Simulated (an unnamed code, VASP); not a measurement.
**Two plane-wave programs on LiCl**

```
Li Cl
1.0
     2.02527    1.16929    6.75456
    -2.02527    1.16929    6.75456
     0.00000   -2.33858    6.75456
Li Cl
2 2
Direct
  0.88480 0.88480 0.88480
  0.11520 0.11520 0.11520
  0.23588 0.23588 0.23588
  0.76412 0.76412 0.76412
```

Change from the starting cell: ordered vacancies on the cation sites of antifluorite (R-3m, No. 166).

Alike in both runs: functional PBE; k mesh 6 × 6 × 6; occupations gaussian, width 0.1 eV; no spin polarisation.

The unnamed code relaxed the structure, and its values are those at the end. VASP's run is a single point on that final structure, the one shown.

|  | VASP | unnamed code |
| --- | --- | --- |
| version | VASP 6.6.1 | unnamed code |
| potentials or method | VASP PAW PBE potentials, release 64 (Li_sv, Cl) | scalar-relativistic, plane waves, PAW |
| plane-wave cutoff (eV) | 520 | 420 |
| valence electrons in the cell | 20 | 20 |

VASP gave:

| Property | Result |
| --- | --- |
| gap on the k mesh at the Fermi level (eV) | 5.75 |
| least direct gap on the mesh (eV) | 5.75 |
| rms of the force components (eV/Å) | 0.020 |

**Question.** Which values does the unnamed code return?

**Answer.** gap on the k mesh at the Fermi level (eV): 5.74; least direct gap on the mesh (eV): 5.74; rms of the force components (eV/Å): 0.020.

The functional is the same, so the differences come from potentials, cutoffs and numerics.

Noted on VASP's run: the cutoff is under 1.25 times that of the potentials, so the pressure is a little rough.

Run times:

- unnamed code: 12 s of wall time on 1 thread of an AMD EPYC 7R43 (Zen 3), started by `dft run input.yaml --threads 1 --pin off --max-ram 2048MiB --backend cpu --events-out ev --progress --plain --runs-dir out`.

Each time is that of a single run on a host shared with other jobs, which can slow it. The unnamed code's time covers its whole relaxation, of 5 steps. The unnamed code was a development build.
